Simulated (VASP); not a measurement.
MoS2, 3 atoms in the cell. The cell holds a slab with vacuum, 3 atoms: a = 3.125 Å, b = 3.125 Å, c = 32.862 Å, α = 90.00°, β = 90.00°, γ = 120.00°. 

- Program: VASP 6.6.1
- Task: single point
- Functional: PBEsol
- Dispersion: D4
- Potentials or basis: VASP PAW PBE potentials, release 64 (S, Mo_sv)
- Cutoff: 400 eV
- k mesh: 12 × 12 × 1
- Occupations: gaussian, width 0.04 eV
- Spin: no spin polarisation
- Dipole correction: yes
- Further INCAR settings: ALGO = Normal; EDIFF = 1e-06; NBANDS = 20; NELMDL = -8

Potentials or basis: VASP PAW PBE potentials, release 64 (S, Mo_sv).

Command:

```sh
$ cat potpaw_PBE.64/S/POTCAR potpaw_PBE.64/Mo_sv/POTCAR > POTCAR
$ mpirun -np 1 vasp_std > vasp.out
```

Hardware: 1 thread of Intel Xeon 8481C, on a shared host.

Estimate the wall time of this run.

It took 2.5 min on 1 thread of Intel Xeon 8481C, with other jobs on the host, peak memory 0.31 GiB. Counts: scf iterations 27, k points 19.
